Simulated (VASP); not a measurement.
# Bi2W (fluorite type) (Fm-3m) in VASP: notebook

Bi2W (fluorite type) is run at these levels: PBE; tasks: single point, relaxation of cell and atoms.

All numbers are computed with VASP 6.6.1; they aren't measurements. Logs are shortened: lines on timing, memory, paths and dates and some standing lists are left out, and cuts for length are marked.

### 1 The cell of the first run

Symmetry: Fm-3m, No. 225, cubic system. Conventional cell: a = 6.889 Å, b = 6.889 Å, c = 6.889 Å, α = 90.00°, β = 90.00°, γ = 90.00°. Within 3.9 Å of W (site symmetry m-3m) lie 8 Bi at 2.98 Å. Within 3.9 Å of Bi (site symmetry -43m) lie 4 W at 2.98 Å and 6 Bi at 3.44 Å.

### 2 Single point, PBE

INCAR reads:

```
SYSTEM = Bi2W
ALGO = Normal ; EDIFF = 1E-7
ENCUT = 520 ; GGA = PE
ISIF = 2 ; ISMEAR = -1
LASPH = .True. ; LCHARG = .False.
LREAL = .False. ; LWAVE = .False.
NBANDS = 29 ; NELM = 80
PREC = Accurate ; SIGMA = 0.08
```

KPOINTS reads:

```
k-points
0
Gamma
  10 10 10
  0 0 0
```

POSCAR reads:

```
Bi2W
1.0
    0.0000000000      3.4444720267      3.4444720267
    3.4444720267      0.0000000000      3.4444720267
    3.4444720267      3.4444720267      0.0000000000
W Bi
1 2
Direct
    0.0000000000      0.0000000000      0.0000000000
    0.2500000000      0.2500000000      0.2500000000
    0.7500000000      0.7500000000      0.7500000000
```

Potentials or basis: VASP PAW PBE potentials, release 64 (W_sv, Bi_d).

Run with:

```console
$ cat potpaw_PBE.64/W_sv/POTCAR potpaw_PBE.64/Bi_d/POTCAR > POTCAR
$ mpirun -np 1 vasp_std > vasp.out
```

OUTCAR:

```text
SYSTEM = Bi2W
   EDIFF = 1E-7
   ENCUT = 520
   GGA = PE
   ISIF = 2
   ISMEAR = -1
   LASPH = .True.
   LREAL = .False.
   NELM = 80
   PREC = Accurate

 ion  position               nearest neighbor table
   1  0.000  0.000  0.000-   2 2.98   3 2.98   3 2.98   3 2.98   3 2.98   2 2.98   2 2.98   2 2.98

   2  0.250  0.250  0.250-   1 2.98   1 2.98   1 2.98   1 2.98   3 3.44   3 3.44   3 3.44   3 3.44
                             3 3.44   3 3.44
   3  0.750  0.750  0.750-   1 2.98   1 2.98   1 2.98   1 2.98   2 3.44   2 3.44   2 3.44   2 3.44
                             2 3.44   2 3.44

  LATTYP: Found a face centered cubic cell.
 ALAT       =     6.8889440534

  Lattice vectors:

 A1 = (   0.0000000000,   3.4444720267,   3.4444720267)
 A2 = (   3.4444720267,   0.0000000000,   3.4444720267)
 A3 = (   3.4444720267,   3.4444720267,   0.0000000000)

Analysis of symmetry for initial positions (statically):
=====================================================================
 Subroutine PRICEL returns:
 Original cell was already a primitive cell.

 Routine SETGRP: Setting up the symmetry group for a
 face centered cubic supercell.

 Subroutine GETGRP returns: Found 48 space group operations
 (whereof 48 operations were pure point group operations)
 out of a pool of 48 trial point group operations.

The static configuration has the point symmetry O_h .

Analysis of symmetry for dynamics (positions and initial velocities):
=====================================================================
 Subroutine PRICEL returns:
 Original cell was already a primitive cell.

 Routine SETGRP: Setting up the symmetry group for a
 face centered cubic supercell.

 Subroutine GETGRP returns: Found 48 space group operations
 (whereof 48 operations were pure point group operations)
 out of a pool of 48 trial point group operations.

The dynamic configuration has the point symmetry O_h .

 Subroutine INISYM returns: Found 48 space group operations
 (whereof 48 operations are pure point group operations),
 and found     1 'primitive' translations

----------------------------------------------------------------------------------------

                                     Primitive cell

  volume of cell :      81.7331

  direct lattice vectors                    reciprocal lattice vectors
     0.000000000  3.444472027  3.444472027    -0.145160128  0.145160128  0.145160128
     3.444472027  0.000000000  3.444472027     0.145160128 -0.145160128  0.145160128
     3.444472027  3.444472027  0.000000000     0.145160128  0.145160128 -0.145160128

  length of vectors
     4.871219055  4.871219055  4.871219055     0.251424717  0.251424717  0.251424717

  position of ions in fractional coordinates (direct lattice)
     0.000000000  0.000000000  0.000000000
     0.250000000  0.250000000  0.250000000
     0.750000000  0.750000000  0.750000000

  ion indices of the primitive-cell ions
   primitive index   ion index
                 1           1
                 2           2
                 3           3

----------------------------------------------------------------------------------------

 KPOINTS: k-points

Automatic generation of k-mesh.
 Grid dimensions read from file:
 generate k-points for:   10   10   10

 Generating k-lattice:

  Cartesian coordinates                     Fractional coordinates (reciprocal lattice)
    -0.014516013  0.014516013  0.014516013     0.100000000  0.000000000  0.000000000
     0.014516013 -0.014516013  0.014516013     0.000000000  0.100000000  0.000000000
     0.014516013  0.014516013 -0.014516013     0.000000000  0.000000000  0.100000000

  Length of vectors
     0.025142472  0.025142472  0.025142472

  Shift w.r.t. Gamma in fractional coordinates (k-lattice)
     0.000000000  0.000000000  0.000000000

 Subroutine IBZKPT returns following result:
 ===========================================

 Found     47 irreducible k-points:

 Following reciprocal coordinates:
            Coordinates               Weight
  0.000000  0.000000  0.000000      1.000000
  0.100000  0.000000  0.000000      8.000000
  0.200000  0.000000  0.000000      8.000000
  0.300000  0.000000  0.000000      8.000000
  0.400000  0.000000  0.000000      8.000000
  0.500000  0.000000  0.000000      4.000000
[... 16 lines left out ...]
  0.300000  0.300000  0.000000      6.000000
  0.400000  0.300000  0.000000     24.000000
 [... further k-points ...]
   k-points           NKPTS =     47   k-points in BZ     NKDIM =     47   number of bands    NBANDS=     29
   number of dos      NEDOS =    301   number of ions     NIONS =      3
   total plane-waves  NPLWV =  46656
   dimension x,y,z NGX =    36 NGY =   36 NGZ =   36
   dimension x,y,z NGXF=    72 NGYF=   72 NGZF=   72
   ions per type =               1   2
   NGX,Y,Z   is equivalent  to a cutoff of  12.29, 12.29, 12.29 a.u.
   NGXF,Y,Z  is equivalent  to a cutoff of  24.57, 24.57, 24.57 a.u.
 SYSTEM =  Bi2W
   PREC   = accura    normal or accurate (medium, high low for compatibility)
   ISTART =      0    job   : 0-new  1-cont  2-samecut
   ICHARG =      2    charge: 1-file 2-atom 10-const
   ISPIN  =      1    spin polarized calculation?
   LNONCOLLINEAR =      F non collinear calculations
   LSORBIT =      F    spin-orbit coupling
   LASPH  =      T    aspherical Exc in radial PAW
   ENCUT  =  520.0 eV  38.22 Ry    6.18 a.u.   9.06  9.06  9.06*2*pi/ulx,y,z
   NELM   =     80;   NELMIN=  2; NELMDL= -5     # of ELM steps
   EDIFF  = 0.1E-06   stopping-criterion for ELM
   LREAL  =      F    real-space projection
   EDIFFG = 0.1E-05   stopping-criterion for IOM
   NSW    =      0    number of steps for IOM
   IBRION =     -1    ionic relax: 0-MD 1-quasi-New 2-CG
   NFREE  =      0    steps in history (QN), initial steepest desc. (CG)
   ISIF   =      2    stress and relaxation
   ISYM   =      2    0-nonsym 1-usesym 2-fastsym
   POTIM  = 0.5000    time-step for ionic-motion
   TEBEG  =    0.0;   TEEND  =   0.0 temperature during run
   PSTRESS=    0.0 pullay stress
   NELECT =      44.0000    total number of electrons
   NUPDOWN=      -1.0000    fix difference up-down
   EMIN   =  10.00;   EMAX   =-10.00  energy-range for DOS
   EFERMI =   0.00;   METHOD = LEGACY
   ISMEAR =    -1;   SIGMA  =   0.08  broadening in eV -4-tet -1-fermi 0-gaus
   EFERMI_NEDOS =   21; number of points for ismear=-14 and -15
   IALGO  =     38    algorithm
   IMIX   =      4    mixing-type and parameters
     AMIX     =   0.40;   BMIX     =  1.00
     AMIX_MAG =   1.60;   BMIX_MAG =  1.00
  volume/ion in A,a.u.               =      27.24       183.85
  Fermi-wavevector in a.u.,A,eV,Ry     =   1.331761  2.516664 24.131132  1.773588
  Thomas-Fermi vector in A             =   2.460748
   LORBIT       =      0    0 simple, 1 ext, 2 COOP (PROOUT), +10 PAW based schemes
   GGA     = PE    functional components
   LHFCALC =     F    Hartree Fock is set to
   AEXX    =    0.0000 exact exchange contribution
   IVDW    =     0    specifies the selected vdW correction
   LEPSILON=     F    determine dielectric tensor
   LRPA    =     F    only Hartree local field effects (RPA)
 non-spin polarized calculation
  energy-cutoff  :      520.00
  volume of cell :       81.73
 maximum number of plane-waves:      2229
   NGX = 19   NGY = 19   NGZ = 19

 number of electron      43.9999987 magnetization

 Free energy of the ion-electron system (eV)
  ---------------------------------------------------
  ext. energy  EPLUGINS =         0.00000000
  ---------------------------------------------------
  free energy    TOTEN  =       -17.74751803 eV

  energy without entropy =      -17.63338559  energy(sigma->0) =      -17.69045181

 E-fermi :   7.7294     XC(G=0): -10.6276

 val. band max:        7.7127503526   @ k =   0.5000   0.4000   0.0000
 cond. band min:       7.7315148607   @ k =   0.5000   0.2000   0.0000
 fundamental gap:      0.0187645081
 Fermi energy:         7.7294274193

 k-point     1 :       0.0000    0.0000    0.0000
  band No.  band energies     occupation
      1     -66.0213      2.00000
      2     -30.2384      2.00000
      3     -30.2384      2.00000
      4     -30.2384      2.00000
      5     -14.8744      2.00000
      6     -14.8744      2.00000
[... 21 lines left out ...]
     28      11.7630      0.00000
     29      11.8674      0.00000

 k-point     2 :       0.1000    0.0000    0.0000
  band No.  band energies     occupation
      1     -66.0213      2.00000
      2     -30.2385      2.00000
      3     -30.2384      2.00000
      4     -30.2384      2.00000
      5     -14.8677      2.00000
      6     -14.8677      2.00000
[... 21 lines left out ...]
     28      11.7901      0.00000
     29      12.4399      0.00000

 k-point     3 :       0.2000    0.0000    0.0000
  band No.  band energies     occupation
      1     -66.0213      2.00000
      2     -30.2390      2.00000
      3     -30.2384      2.00000
      4     -30.2384      2.00000
      5     -14.8485      2.00000
      6     -14.8485      2.00000
[... 21 lines left out ...]
     28      12.2314      0.00000
     29      13.1800      0.00000

 k-point     4 :       0.3000    0.0000    0.0000
  band No.  band energies     occupation
      1     -66.0213      2.00000
      2     -30.2396      2.00000
      3     -30.2384      2.00000
      4     -30.2384      2.00000
      5     -14.8187      2.00000
      6     -14.8187      2.00000
[... 21 lines left out ...]
     28      12.6825      0.00000
     29      14.0047      0.00000

 k-point     5 :       0.4000    0.0000    0.0000
  band No.  band energies     occupation
      1     -66.0213      2.00000
      2     -30.2401      2.00000
      3     -30.2384      2.00000
      4     -30.2384      2.00000
      5     -14.7810      2.00000
      6     -14.7810      2.00000
[... 21 lines left out ...]
     28      13.4284      0.00000
     29      14.7994      0.00000
[... 510 lines left out ...]
     28      12.6620      0.00000
     29      14.5095      0.00000

 k-point    22 :      -0.2000    0.2000    0.0000
  band No.  band energies     occupation
      1     -66.0213      2.00000
      2     -30.2395      2.00000
      3     -30.2387      2.00000
      4     -30.2384      2.00000
      5     -14.8409      2.00000
      6     -14.7883      2.00000
[... 21 lines left out ...]
     28      12.2274      0.00000
     29      13.6366      0.00000

 k-point    23 :       0.3000    0.3000    0.0000
  band No.  band energies     occupation
      1     -66.0213      2.00000
      2     -30.2398      2.00000
      3     -30.2385      2.00000
      4     -30.2385      2.00000
      5     -14.8675      2.00000
      6     -14.8087      2.00000
[... 21 lines left out ...]
     28      12.0835      0.00000
     29      14.1152      0.00000

 k-point    24 :       0.4000    0.3000    0.0000
  band No.  band energies     occupation
      1     -66.0213      2.00000
      2     -30.2401      2.00000
      3     -30.2386      2.00000
      4     -30.2385      2.00000
      5     -14.8600      2.00000
      6     -14.8088      2.00000
[... 21 lines left out ...]
     28      12.4077      0.00000
     29      14.8859      0.00000

 [... further k-points ...]
[... 5 lines left out ...]
  --------------------------------------------------------------------------------------
  -------------------------------------------------------------------------------------
  Total       -0.0093845     -0.0093845     -0.0093845      0.0000000      0.0000000      0.0000000
  in kB       -0.1839596     -0.1839596     -0.1839596      0.0000000      0.0000000      0.0000000
  external PRESSURE =      -0.1839596 kB  Pullay stress =       0.0000000 kB

 VOLUME and BASIS-vectors are now :
 -----------------------------------------------------------------------------
  energy-cutoff  :      520.00
  volume of cell :       81.73
      direct lattice vectors                 reciprocal lattice vectors
     0.000000000  3.444472027  3.444472027    -0.145160128  0.145160128  0.145160128
     3.444472027  0.000000000  3.444472027     0.145160128 -0.145160128  0.145160128
     3.444472027  3.444472027  0.000000000     0.145160128  0.145160128 -0.145160128

 POSITION                                       TOTAL-FORCE (eV/Angst)
 -----------------------------------------------------------------------------------
      0.00000      0.00000      0.00000        -0.000000     -0.000000     -0.000000
      1.72224      1.72224      1.72224         0.000000      0.000000      0.000000
      5.16671      5.16671      5.16671        -0.000000     -0.000000     -0.000000
 -----------------------------------------------------------------------------------
    total drift:                                0.000000      0.000000      0.000000

  FREE ENERGIE OF THE ION-ELECTRON SYSTEM (eV)
  ---------------------------------------------------
  free  energy   TOTEN  =       -17.7475180311 eV

  energy  without entropy=      -17.6333855926  energy(sigma->0) =      -17.69045181
```

Run time: 54 s. Hardware: 1 thread of Intel Xeon 8481C, shared host; peak memory 0.27 GiB.

What came out:

```
Free energy            : -17.7475 eV
Pressure               : 0.0 GPa
Band gap on the k mesh : zero (bands 22 and 23 overlap by 1.96 eV)
```

Levels at points of the mesh, in eV from the Fermi level:
```
           k point  band 19  band 20  band 21  band 22  band 23  band 24  band 25  band 26
(0.00, 0.00, 0.00)    -3.69    -0.29    -0.29     1.81     1.81     1.81     3.48     4.03
(0.50, 0.00, 0.00)    -2.85    -1.04    -1.02    -1.02    -0.15    -0.15     1.56     4.21
(0.50, 0.50, 0.00)    -3.34    -0.94    -0.94    -0.79    -0.04     1.52     3.99     4.78
```

Caveat: spin-orbit coupling is left out, which moves the levels of the heavy elements.

### 3 Single point, PBE

INCAR reads:

```
ALGO = Normal ; EDIFF = 1E-7
ENCUT = 520 ; GGA = PE
ISIF = 2 ; ISMEAR = -1
LASPH = T ; LCHARG = F
LREAL = F ; LWAVE = F
NBANDS = 29 ; NELM = 80
PREC = Accurate ; SIGMA = 0.08
```

KPOINTS reads:

```
k-points
0
Gamma
  10 10 10
```

POSCAR is that of step 2.

Potentials or basis: VASP PAW PBE potentials, release 64 (W_sv, Bi_d).

Run with:

```console
$ cat potpaw_PBE.64/W_sv/POTCAR potpaw_PBE.64/Bi_d/POTCAR > POTCAR
$ mpirun -np 1 vasp_std > vasp.out
```

OUTCAR:

```text
EDIFF = 1E-7
   ENCUT = 520
   GGA = PE
   ISIF = 2
   ISMEAR = -1
   LASPH = T
   LREAL = F
   NELM = 80
   PREC = Accurate

 ion  position               nearest neighbor table
   1  0.000  0.000  0.000-   2 2.98   3 2.98   3 2.98   3 2.98   3 2.98   2 2.98   2 2.98   2 2.98

   2  0.250  0.250  0.250-   1 2.98   1 2.98   1 2.98   1 2.98   3 3.44   3 3.44   3 3.44   3 3.44
                             3 3.44   3 3.44
   3  0.750  0.750  0.750-   1 2.98   1 2.98   1 2.98   1 2.98   2 3.44   2 3.44   2 3.44   2 3.44
[... 199 lines left out ...]
      5     -14.8744      2.00000
      6     -14.8744      2.00000
[... 757 lines left out ...]
     28      12.4077      0.00000
     29      14.8859      0.00000

 [... further k-points ...]
[... 5 lines left out ...]
  --------------------------------------------------------------------------------------
  -------------------------------------------------------------------------------------
  Total       -0.0093845     -0.0093845     -0.0093845      0.0000000      0.0000000      0.0000000
  in kB       -0.1839596     -0.1839596     -0.1839596      0.0000000      0.0000000      0.0000000
  external PRESSURE =      -0.1839596 kB  Pullay stress =       0.0000000 kB

 VOLUME and BASIS-vectors are now :
 -----------------------------------------------------------------------------
  energy-cutoff  :      520.00
  volume of cell :       81.73
      direct lattice vectors                 reciprocal lattice vectors
     0.000000000  3.444472027  3.444472027    -0.145160128  0.145160128  0.145160128
     3.444472027  0.000000000  3.444472027     0.145160128 -0.145160128  0.145160128
     3.444472027  3.444472027  0.000000000     0.145160128  0.145160128 -0.145160128

 POSITION                                       TOTAL-FORCE (eV/Angst)
 -----------------------------------------------------------------------------------
      0.00000      0.00000      0.00000        -0.000000     -0.000000     -0.000000
      1.72224      1.72224      1.72224         0.000000      0.000000      0.000000
      5.16671      5.16671      5.16671        -0.000000     -0.000000     -0.000000
 -----------------------------------------------------------------------------------
    total drift:                                0.000000      0.000000      0.000000

  FREE ENERGIE OF THE ION-ELECTRON SYSTEM (eV)
  ---------------------------------------------------
  free  energy   TOTEN  =       -17.7475180311 eV

  energy  without entropy=      -17.6333855926  energy(sigma->0) =      -17.69045181
```

It took 52 s on 1 thread of Intel Xeon 8481C, shared host; peak memory 0.27 GiB.

What came out:

```yaml
Free_energy: -17.7475 eV
Pressure: 0.0 GPa
Band_gap_on_the_k_mesh: zero (bands 22 and 23 overlap by 1.96 eV)
```

Levels at points of the mesh, in eV from the Fermi level:
```tsv
k point	band 20	band 21	band 22	band 23	band 24	band 25
(0.00, 0.00, 0.00)	-0.29	-0.29	1.81	1.81	1.81	3.48
(0.50, 0.00, 0.00)	-1.04	-1.02	-1.02	-0.15	-0.15	1.56
(0.50, 0.50, 0.00)	-0.94	-0.94	-0.79	-0.04	1.52	3.99
```

Caveat: spin-orbit coupling is left out, which moves the levels of the heavy elements.

### 4 Relaxation of cell and atoms, PBE

This run uses another cell than the first one, of 26.29 Å³/atom.

INCAR reads:

```
  PREC = Accurate
  ENCUT = 600
  EDIFF = 1E-6
  ISMEAR = -1
  SIGMA = 0.08
  LREAL = F
  LASPH = T
  NELM = 100
  ALGO = Normal
  ISIF = 3
  LWAVE = F
  LCHARG = F
  GGA = PE
  IBRION = 2
  NSW = 100
  EDIFFG = -0.005
```

KPOINTS reads:

```
Automatic mesh
0
Gamma
  10 10 10
```

POSCAR reads:

```
Bi2W
1.0
    0.0000000000      3.4039354034      3.4039354034
    3.4039354034      0.0000000000      3.4039354034
    3.4039354034      3.4039354034      0.0000000000
W Bi
1 2
Direct
    0.0000000000      0.0000000000      0.0000000000
    0.2500000000      0.2500000000      0.2500000000
    0.7500000000      0.7500000000      0.7500000000
```

Run with:

```console
$ cat potpaw_PBE.64/W_sv/POTCAR potpaw_PBE.64/Bi_d/POTCAR > POTCAR
$ mpirun -np 1 vasp_std > vasp.out
```

Wall time 3.1 min (1 thread of Intel Xeon 8481C, shared host); peak memory 0.31 GiB.

It converged, with:

* Free energy: -17.7470 eV
* Relaxed volume: 27.26 Å³/atom
* Relaxed cell: a = 4.872 Å, b = 4.872 Å, c = 4.872 Å, α = 60.00°, β = 60.00°, γ = 60.00°
* Space group after relaxing (to 0.1 Å): Fm-3m (No. 225)
* Energy gained by relaxing: 9.2 meV/atom
* Ionic steps: 3
* Pressure after relaxing: 0.0 GPa
* Band gap on the k mesh: zero (bands 22 and 23 overlap by 1.96 eV)

The path:
| step | energy change (eV) | largest force (eV/Å) | pressure (GPa) | volume (Å³) |
| --- | --- | --- | --- | --- |
| 1 | 0.0000 | 0.0000 | 3.18 | 78.88 |
| 2 | 0.0030 | 0.0000 | -2.91 | 84.99 |
| 3 | -0.0275 | 0.0000 | -0.02 | 81.77 |

Final structure:
```
CELL_PARAMETERS angstrom
0.00000 3.44499 3.44499
3.44499 0.00000 3.44499
3.44499 3.44499 0.00000
ATOMIC_POSITIONS crystal
W 0.00000 0.00000 0.00000
Bi 0.25000 0.25000 0.25000
Bi 0.75000 0.75000 0.75000
```

Levels at points of the mesh, in eV from the Fermi level:
```csv
k point,band 20,band 21,band 22,band 23,band 24,band 25
"(0.00, 0.00, 0.00)",-0.29,-0.29,1.81,1.81,1.81,3.48
"(0.50, 0.00, 0.00)",-1.04,-1.02,-1.02,-0.15,-0.15,1.56
"(0.50, 0.50, 0.00)",-0.94,-0.94,-0.79,-0.04,1.51,3.99
```

Caveat: spin-orbit coupling is left out, which moves the levels of the heavy elements.
